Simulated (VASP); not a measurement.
# Li3Rh (Fm-3m) in VASP: single point with LDA

Aim: the single point of Li3Rh with LDA.

Program: VASP 6.6.1. These are calculated values, not measurements. Logs are shortened: lines on timing, memory, paths and dates and some standing lists are left out, and cuts for length are marked.

**1. The cell of the first run**

It takes space group Fm-3m (No. 225, cubic). The conventional cell has a = 5.963 Å, b = 5.963 Å, c = 5.963 Å, α = 90.00°, β = 90.00°, γ = 90.00°. Within 3.4 Å of Li (site symmetry -43m) lie 10 Li at 2.58 to 2.98 Å and 4 Rh at 2.58 Å. Li (site symmetry m-3m) has 8 Li at 2.58 Å and 6 Rh at 2.98 Å within 3.4 Å. Rh (site symmetry m-3m) has 14 Li at 2.58 to 2.98 Å within 3.4 Å.

**2. Single point, LDA**

File INCAR:

```
PREC = Accurate
ENCUT = 750
EDIFF = 1E-6
ISMEAR = 0
SIGMA = 0.1
LREAL = False
LASPH = True
NELM = 120
ALGO = Normal
ISIF = 2
LWAVE = False
LCHARG = False
NBANDS = 20
GGA_COMPAT = False
```

File KPOINTS:

```
regular mesh
0
Gamma
  7 7 7
```

File POSCAR:

```
Li3Rh
1.0
    0.0000000000      2.9814110000      2.9814110000
    2.9814110000      0.0000000000      2.9814110000
    2.9814110000      2.9814110000      0.0000000000
Li Rh
3 1
Direct
    0.2500000000      0.2500000000      0.2500000000
    0.7500000000      0.7500000000      0.7500000000
    0.5000000000      0.5000000000      0.5000000000
    0.0000000000      0.0000000000      0.0000000000
```

Potentials or basis: VASP PAW LDA potentials, release 64 (Li_sv, Rh_pv).

Started as:

```sh
cat potpaw_LDA.64/Li_sv/POTCAR potpaw_LDA.64/Rh_pv/POTCAR > POTCAR
mpirun -np 1 vasp_std > vasp.out
```

OUTCAR:

```text
PREC = Accurate
   ENCUT = 750
   EDIFF = 1E-6
   ISMEAR = 0
   LREAL = False
   LASPH = True
   NELM = 120
   ISIF = 2

 ion  position               nearest neighbor table
   1  0.250  0.250  0.250-   3 2.58   4 2.58   4 2.58   4 2.58   4 2.58   3 2.58   3 2.58   3 2.58

   2  0.750  0.750  0.750-   3 2.58   4 2.58   3 2.58   3 2.58   3 2.58   4 2.58   4 2.58   4 2.58

   3  0.500  0.500  0.500-   1 2.58   2 2.58   1 2.58   1 2.58   1 2.58   2 2.58   2 2.58   2 2.58
                             4 2.98   4 2.98   4 2.98   4 2.98   4 2.98   4 2.98
   4  0.000  0.000  0.000-   1 2.58   2 2.58   2 2.58   2 2.58   2 2.58   1 2.58   1 2.58   1 2.58
                             3 2.98   3 2.98   3 2.98   3 2.98   3 2.98   3 2.98

  LATTYP: Found a face centered cubic cell.
 ALAT       =     5.9628220000

  Lattice vectors:

 A1 = (   0.0000000000,   2.9814110000,   2.9814110000)
 A2 = (   2.9814110000,   0.0000000000,   2.9814110000)
 A3 = (   2.9814110000,   2.9814110000,   0.0000000000)

Analysis of symmetry for initial positions (statically):
=====================================================================
 Subroutine PRICEL returns:
 Original cell was already a primitive cell.

 Routine SETGRP: Setting up the symmetry group for a
 face centered cubic supercell.

 Subroutine GETGRP returns: Found 48 space group operations
 (whereof 48 operations were pure point group operations)
 out of a pool of 48 trial point group operations.

The static configuration has the point symmetry O_h .

Analysis of symmetry for dynamics (positions and initial velocities):
=====================================================================
 Subroutine PRICEL returns:
 Original cell was already a primitive cell.

 Routine SETGRP: Setting up the symmetry group for a
 face centered cubic supercell.

 Subroutine GETGRP returns: Found 48 space group operations
 (whereof 48 operations were pure point group operations)
 out of a pool of 48 trial point group operations.

The dynamic configuration has the point symmetry O_h .

 Subroutine INISYM returns: Found 48 space group operations
 (whereof 48 operations are pure point group operations),
 and found     1 'primitive' translations

----------------------------------------------------------------------------------------

                                     Primitive cell

  volume of cell :      53.0024

  direct lattice vectors                    reciprocal lattice vectors
     0.000000000  2.981411000  2.981411000    -0.167705828  0.167705828  0.167705828
     2.981411000  0.000000000  2.981411000     0.167705828 -0.167705828  0.167705828
     2.981411000  2.981411000  0.000000000     0.167705828  0.167705828 -0.167705828

  length of vectors
     4.216351871  4.216351871  4.216351871     0.290475015  0.290475015  0.290475015

  position of ions in fractional coordinates (direct lattice)
     0.250000000  0.250000000  0.250000000
     0.750000000  0.750000000  0.750000000
     0.500000000  0.500000000  0.500000000
     0.000000000  0.000000000  0.000000000

  ion indices of the primitive-cell ions
   primitive index   ion index
                 1           1
                 2           2
                 3           3
                 4           4

----------------------------------------------------------------------------------------

 KPOINTS: regular mesh

Automatic generation of k-mesh.
 Grid dimensions read from file:
 generate k-points for:    7    7    7

 Generating k-lattice:

  Cartesian coordinates                     Fractional coordinates (reciprocal lattice)
    -0.023957975  0.023957975  0.023957975     0.142857143  0.000000000  0.000000000
     0.023957975 -0.023957975  0.023957975     0.000000000  0.142857143  0.000000000
     0.023957975  0.023957975 -0.023957975     0.000000000  0.000000000  0.142857143

  Length of vectors
     0.041496431  0.041496431  0.041496431

  Shift w.r.t. Gamma in fractional coordinates (k-lattice)
     0.000000000  0.000000000  0.000000000

 Subroutine IBZKPT returns following result:
 ===========================================

 Found     20 irreducible k-points:

 Following reciprocal coordinates:
            Coordinates               Weight
  0.000000  0.000000  0.000000      1.000000
  0.142857  0.000000  0.000000      8.000000
  0.285714  0.000000  0.000000      8.000000
  0.428571  0.000000  0.000000      8.000000
  0.142857  0.142857  0.000000      6.000000
  0.285714  0.142857  0.000000     24.000000
[... 12 lines left out ...]
 -0.428571  0.428571  0.142857     24.000000
 -0.285714  0.428571  0.142857     24.000000
   k-points           NKPTS =     20   k-points in BZ     NKDIM =     20   number of bands    NBANDS=     20
   number of dos      NEDOS =    301   number of ions     NIONS =      4
   total plane-waves  NPLWV =  64000
   dimension x,y,z NGX =    40 NGY =   40 NGZ =   40
   dimension x,y,z NGXF=    80 NGYF=   80 NGZF=   80
   ions per type =               3   1
   NGX,Y,Z   is equivalent  to a cutoff of  15.77, 15.77, 15.77 a.u.
   NGXF,Y,Z  is equivalent  to a cutoff of  31.54, 31.54, 31.54 a.u.
 SYSTEM =  unknown system
   PREC   = accura    normal or accurate (medium, high low for compatibility)
   ISTART =      0    job   : 0-new  1-cont  2-samecut
   ICHARG =      2    charge: 1-file 2-atom 10-const
   ISPIN  =      1    spin polarized calculation?
   LNONCOLLINEAR =      F non collinear calculations
   LSORBIT =      F    spin-orbit coupling
   LASPH  =      T    aspherical Exc in radial PAW
   ENCUT  =  750.0 eV  55.12 Ry    7.42 a.u.   9.42  9.42  9.42*2*pi/ulx,y,z
   NELM   =    120;   NELMIN=  2; NELMDL= -5     # of ELM steps
   EDIFF  = 0.1E-05   stopping-criterion for ELM
   LREAL  =      F    real-space projection
   EDIFFG = 0.1E-04   stopping-criterion for IOM
   NSW    =      0    number of steps for IOM
   IBRION =     -1    ionic relax: 0-MD 1-quasi-New 2-CG
   NFREE  =      0    steps in history (QN), initial steepest desc. (CG)
   ISIF   =      2    stress and relaxation
   ISYM   =      2    0-nonsym 1-usesym 2-fastsym
   POTIM  = 0.5000    time-step for ionic-motion
   TEBEG  =    0.0;   TEEND  =   0.0 temperature during run
   PSTRESS=    0.0 pullay stress
   NELECT =      24.0000    total number of electrons
   NUPDOWN=      -1.0000    fix difference up-down
   EMIN   =  10.00;   EMAX   =-10.00  energy-range for DOS
   EFERMI =   0.00;   METHOD = LEGACY
   ISMEAR =     0;   SIGMA  =   0.10  broadening in eV -4-tet -1-fermi 0-gaus
   EFERMI_NEDOS =   21; number of points for ismear=-14 and -15
   IALGO  =     38    algorithm
   IMIX   =      4    mixing-type and parameters
     AMIX     =   0.40;   BMIX     =  1.00
     AMIX_MAG =   1.60;   BMIX_MAG =  1.00
  volume/ion in A,a.u.               =      13.25        89.42
  Fermi-wavevector in a.u.,A,eV,Ry     =   1.257130  2.375631 21.502306  1.580375
  Thomas-Fermi vector in A             =   2.390804
   LORBIT       =      0    0 simple, 1 ext, 2 COOP (PROOUT), +10 PAW based schemes
   GGA     = CA    functional components
   LHFCALC =     F    Hartree Fock is set to
   AEXX    =    0.0000 exact exchange contribution
   IVDW    =     0    specifies the selected vdW correction
   LEPSILON=     F    determine dielectric tensor
   LRPA    =     F    only Hartree local field effects (RPA)
 non-spin polarized calculation
 Gauss-broadening in eV      SIGMA  =   0.10
  energy-cutoff  :      750.00
  volume of cell :       53.00
 maximum number of plane-waves:      2502
 NGX is ok and might be reduce to    40

 number of electron      24.0000000 magnetization

 Free energy of the ion-electron system (eV)
  ---------------------------------------------------
  ext. energy  EPLUGINS =         0.00000000
  ---------------------------------------------------
  free energy    TOTEN  =       -14.87029419 eV

  energy without entropy =      -14.86616991  energy(sigma->0) =      -14.86823205

 E-fermi :   3.5327     XC(G=0):  -9.9688

 val. band max:        3.4966066597   @ k =  -0.4286   0.4286   0.0000
 cond. band min:       3.6049147905   @ k =  -0.4286   0.1429   0.0000
 fundamental gap:      0.1083081308
 Fermi energy:         3.5327397877

 k-point     1 :       0.0000    0.0000    0.0000
  band No.  band energies     occupation
      1     -40.9155      2.00000
      2     -40.9155      2.00000
      3     -40.9155      2.00000
      4     -40.8864      2.00000
      5     -40.2617      2.00000
      6     -40.2361      2.00000
[... 12 lines left out ...]
     19      12.5162      0.00000
     20      12.5162      0.00000

 k-point     2 :       0.1429    0.0000    0.0000
  band No.  band energies     occupation
      1     -40.9270      2.00000
      2     -40.9157      2.00000
      3     -40.9157      2.00000
      4     -40.8780      2.00000
      5     -40.2576      2.00000
      6     -40.2374      2.00000
[... 12 lines left out ...]
     19      12.6637      0.00000
     20      12.6637      0.00000

 k-point     3 :       0.2857    0.0000    0.0000
  band No.  band energies     occupation
      1     -40.9433      2.00000
      2     -40.9159      2.00000
      3     -40.9159      2.00000
      4     -40.8685      2.00000
      5     -40.2512      2.00000
      6     -40.2377      2.00000
[... 12 lines left out ...]
     19      13.9440      0.00000
     20      13.9440      0.00000

 k-point     4 :       0.4286    0.0000    0.0000
  band No.  band energies     occupation
      1     -40.9530      2.00000
      2     -40.9161      2.00000
      3     -40.9161      2.00000
      4     -40.8642      2.00000
      5     -40.2513      2.00000
      6     -40.2327      2.00000
[... 337 lines left out ...]
 k-point    19 :      -0.4286    0.4286    0.1429
  band No.  band energies     occupation
      1     -40.9393      2.00000
      2     -40.9216      2.00000
      3     -40.9207      2.00000
      4     -40.8745      2.00000
      5     -40.2432      2.00000
      6     -40.2353      2.00000
[... 12 lines left out ...]
     19      15.4444      0.00000
     20      15.9534      0.00000

 k-point    20 :      -0.2857    0.4286    0.1429
  band No.  band energies     occupation
      1     -40.9323      2.00000
      2     -40.9318      2.00000
      3     -40.9202      2.00000
      4     -40.8723      2.00000
      5     -40.2406      2.00000
      6     -40.2374      2.00000
[... 12 lines left out ...]
     19      14.1934      0.00000
     20      15.6711      0.00000

------------------------ aborting loop because EDIFF is reached ----------------------------------------

  FORCE on cell =-STRESS in cart. coord.  units (eV):
  Direction    XX          YY          ZZ          XY          YZ          ZX
  --------------------------------------------------------------------------------------
  -------------------------------------------------------------------------------------
  Total       -1.0255823     -1.0255823     -1.0255823      0.0000000     -0.0000000      0.0000000
  in kB      -31.0017028    -31.0017028    -31.0017028      0.0000000     -0.0000000      0.0000000
  external PRESSURE =     -31.0017028 kB  Pullay stress =       0.0000000 kB

 VOLUME and BASIS-vectors are now :
 -----------------------------------------------------------------------------
  energy-cutoff  :      750.00
  volume of cell :       53.00
      direct lattice vectors                 reciprocal lattice vectors
     0.000000000  2.981411000  2.981411000    -0.167705828  0.167705828  0.167705828
     2.981411000  0.000000000  2.981411000     0.167705828 -0.167705828  0.167705828
     2.981411000  2.981411000  0.000000000     0.167705828  0.167705828 -0.167705828

 POSITION                                       TOTAL-FORCE (eV/Angst)
 -----------------------------------------------------------------------------------
      1.49071      1.49071      1.49071        -0.000000     -0.000000      0.000000
      4.47212      4.47212      4.47212         0.000000      0.000000     -0.000000
      2.98141      2.98141      2.98141         0.000000     -0.000000     -0.000000
      0.00000      0.00000      0.00000         0.000000     -0.000000     -0.000000
 -----------------------------------------------------------------------------------
    total drift:                               -0.000000      0.000000      0.000000

  FREE ENERGIE OF THE ION-ELECTRON SYSTEM (eV)
  ---------------------------------------------------
  free  energy   TOTEN  =       -14.8702941871 eV

  energy  without entropy=      -14.8661699052  energy(sigma->0) =      -14.86823205
```

It took 38 s on 1 thread of Intel Xeon 8481C, shared host; peak memory 0.21 GiB.

What came out:

| Property | Result |
| --- | --- |
| Free energy | -14.8703 eV |
| Pressure | -3.1 GPa |

Caveat: the cell stands under tension.
